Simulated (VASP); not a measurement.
Set up this calculation in VASP 6.6.1, as the native input.

```yaml
Task: single point
Functional: PBE
Potentials_or_basis: VASP PAW PBE potentials, release 64 (Na_pv, F)
Cutoff: 520 eV
k_mesh: 6 × 6 × 1
Occupations: fermi-dirac, width 0.1 eV
Spin: no spin polarisation
Dipole_correction: yes
Further_INCAR_settings: ALGO = Normal; EDIFF = 1e-06; NBANDS = 38; NELMDL = -8
```

The structure of NaF lies in POSCAR:

```
NaF
1.0
    3.2809754647      0.0000000000      0.0000000000
    1.6404877324      2.8414081016      0.0000000000
    0.0000000000      0.0000000000     23.3761683716
Na F
4 4
Direct
    0.0000000000      0.0000000000      0.2994502730
    0.3333333333      0.3333333333      0.4140501170
    0.6666666667      0.6666666667      0.5286499610
    1.0000000000      0.0000000000      0.6432498050
    0.6666666667      0.6666666667      0.3567501950
    1.0000000000      0.0000000000      0.4713500390
    0.3333333333      0.3333333333      0.5859498830
    0.6666666667      0.6666666667      0.7005497270
```

These files were run (other wordings do the same):

INCAR

```
SYSTEM = NaF
PREC = Accurate ; ENCUT = 520
EDIFF = 1E-6 ; ISMEAR = -1
SIGMA = 0.1 ; LREAL = .False.
LASPH = .True. ; NELM = 120
ALGO = Normal ; ISIF = 2
LWAVE = .False. ; LCHARG = .False.
LDIPOL = .True. ; IDIPOL = 3
DIPOL = 0.5 0.5 0.500 ; GGA = PE
NBANDS = 38 ; GGA_COMPAT = .False.
NELMDL = -8
```

KPOINTS

```
Automatic mesh
0
Gamma
  6 6 1
  0 0 0
```

Potentials or basis: VASP PAW PBE potentials, release 64 (Na_pv, F).

The run is started by

```console
$ cat potpaw_PBE.64/Na_pv/POTCAR potpaw_PBE.64/F/POTCAR > POTCAR
$ mpirun -np 1 vasp_std > vasp.out
```

It gave:

```
Largest force          : 1.059 eV/Å
Band gap on the k mesh : zero (bands 28 and 29 overlap by 0.04 eV)
```

Caveat: the k points lie up to 0.37 Å⁻¹ apart.

Run time: 3 min on 1 thread of Intel Xeon 8481C, with other jobs on the host, peak memory 0.33 GiB.
